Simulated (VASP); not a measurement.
Input of a VASP 6.6.1 run:

File POSCAR:

```
Hf
1.0
    0.0000000000      3.2348718908      3.2348718908
    3.2348718908      0.0000000000      3.2348718908
    3.2348718908      3.2348718908      0.0000000000
Hf
2
Direct
    0.1250000000      0.1250000000      0.1250000000
    0.8750000000      0.8750000000      0.8750000000
```

INCAR.step1

```
SYSTEM = Hf
PREC = Accurate
ENCUT = 520
ISMEAR = -1
SIGMA = 0.1
LREAL = .False.
LASPH = .True.
NELM = 60
NBANDS = 17
GGA = PE
ALGO = Normal
EDIFF = 1E-4
LWAVE = .True.
LCHARG = .False.
```

The input INCAR.step2:

```
SYSTEM = Hf
PREC = Accurate
ENCUT = 520
EDIFF = 1E-6
ISMEAR = -1
SIGMA = 0.1
LREAL = .False.
LASPH = .True.
NELM = 60
ALGO = Normal
ISIF = 2
LWAVE = .False.
LCHARG = .True.
METAGGA = R2SCAN
LMIXTAU = .True.
LELF = .True.
LVHAR = .True.
NBANDS = 17
ISTART = 1
```

KPOINTS

```
Automatic mesh
0
Gamma
  14 14 14
  0 0 0
```

Potentials or basis: VASP PAW PBE potentials, release 64 (Hf_pv).

Run with:

```console
$ cat potpaw_PBE.64/Hf_pv/POTCAR > POTCAR
$ cp INCAR.step1 INCAR
$ mpirun -np 1 vasp_std > vasp.out
$ cp INCAR.step2 INCAR
$ mpirun -np 1 vasp_std > vasp.out
```

Q: What does it give for the band gap on the k mesh?

A: Zero (bands 10 and 11 overlap by 0.70 eV).

Q: Estimate the pressure.

A: -0.1 GPa.

Caveat: the PAW data sets were made with another functional, which shifts forces and pressure a little; spin-orbit coupling is left out, which moves the levels of the heavy elements.

The r2SCAN single point behind this (2 atoms in its input) took 3.8 min of wall time on one MPI rank of Intel Xeon 6975P-C (Granite Rapids). The host was shared, so the time is rough.
